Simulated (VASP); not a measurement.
Input of a VASP 6.6.1 run:

The input INCAR:

```
SYSTEM = WS2
PREC     = Accurate       ! precision mode
ENCUT    = 400            ! plane-wave cutoff, eV
EDIFF    = 1E-6           ! SCF threshold, eV
ISMEAR   = 0              ! smearing method
SIGMA    = 0.1            ! smearing width, eV
LREAL    = .False.        ! projectors in reciprocal space
LASPH    = .True.         ! aspherical terms in the spheres
NELM     = 120            ! most SCF steps
ALGO     = Normal         ! electronic algorithm
ISIF     = 2              ! what is computed and relaxed
LWAVE    = .False.        ! write WAVECAR
LCHARG   = .False.        ! write CHGCAR
LDIPOL   = .True.       
IDIPOL   = 3            
DIPOL    = 0.5 0.5 0.500
GGA      = PE             ! functional
IVDW     = 12             ! dispersion correction
NBANDS   = 20             ! bands
GGA_COMPAT= .False.      
NELMDL   = -8
```

File KPOINTS:

```
Automatic mesh
0
Gamma
  6 6 1
  0 0 0
```

POSCAR

```
WS2
1.0
    3.1751636902      0.0000000000      0.0000000000
   -1.5875818451      2.7497724169      0.0000000000
    0.0000000000      0.0000000000     32.0000000000
W S
1 2
Direct
    0.0000000000      0.0000000000      0.5000000000
    0.3333333333      0.6666666667      0.5495400152
    0.6666666667      0.3333333333      0.4504599848
```

Potentials or basis: VASP PAW PBE potentials, release 64 (W_sv, S).

Launch:

```console
$ cat potpaw_PBE.64/W_sv/POTCAR potpaw_PBE.64/S/POTCAR > POTCAR
$ mpirun -np 1 vasp_std > vasp.out
```

(1) What does it give for the band gap on the k mesh?

(2) What does it give for the largest force?

## Answers

(1) zero (bands 13 and 14 overlap by 1.10 eV).

(2) 0.005 eV/Å.

Caveat: the k points lie up to 0.38 Å⁻¹ apart, too coarse for converged energies and pressures of a metal; spin-orbit coupling is left out, which moves the levels of the heavy elements.

The PBE+D3(BJ) single point behind this (3 atoms in its input) took 68 s of wall time on one MPI rank of Intel Xeon (Emerald Rapids). The host was shared with other jobs.
